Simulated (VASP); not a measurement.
The system is Co.

```
Co
1.0
     2.47200    0.00000    0.00000
    -1.23600    2.14081    0.00000
     0.00000    0.00000    4.02114
Co
2
Direct
  0.66667 0.33333 0.75000
  0.33333 0.66667 0.25000
```

Base run:

* Program: VASP 6.6.1
* Functional: PBE
* Potentials or basis: VASP PAW PBE potentials, release 64 (Co_sv)
* Cutoff: 690 eV
* k mesh: 12 × 12 × 7
* Occupations: gaussian, width 0.019 eV
* Spin: collinear spin, ferromagnetic start
* Starting moments: [2.0, 2.0] μB

Its results: pressure 3.4 GPa; net moment 3.22 μB per cell; site moments Co +1.68 μB.

Question: The run is repeated on the same cell with these changes: functional from PBE to revPBE; occupations from gaussian, width 0.019 eV to fermi-dirac, width 0.05 eV. What comes out?

Answer: Pressure 7.3 GPa; net moment 3.23 μB per cell; site moments Co +1.69 μB.

Caveats: the cell stands under pressure; the PAW data sets were made with another functional, which shifts forces and pressure a little (at least some runs).

Wall times with 2 atoms in the input: revPBE single point, 1.7 min on one MPI rank of Intel Xeon Platinum 8259CL (Skylake/Cascade Lake); PBE single point, 2 min on one MPI rank of AMD EPYC 7R13 (Zen 3). The times give a sense of scale, and aren't a controlled comparison. The hosts were shared, so the times are rough.
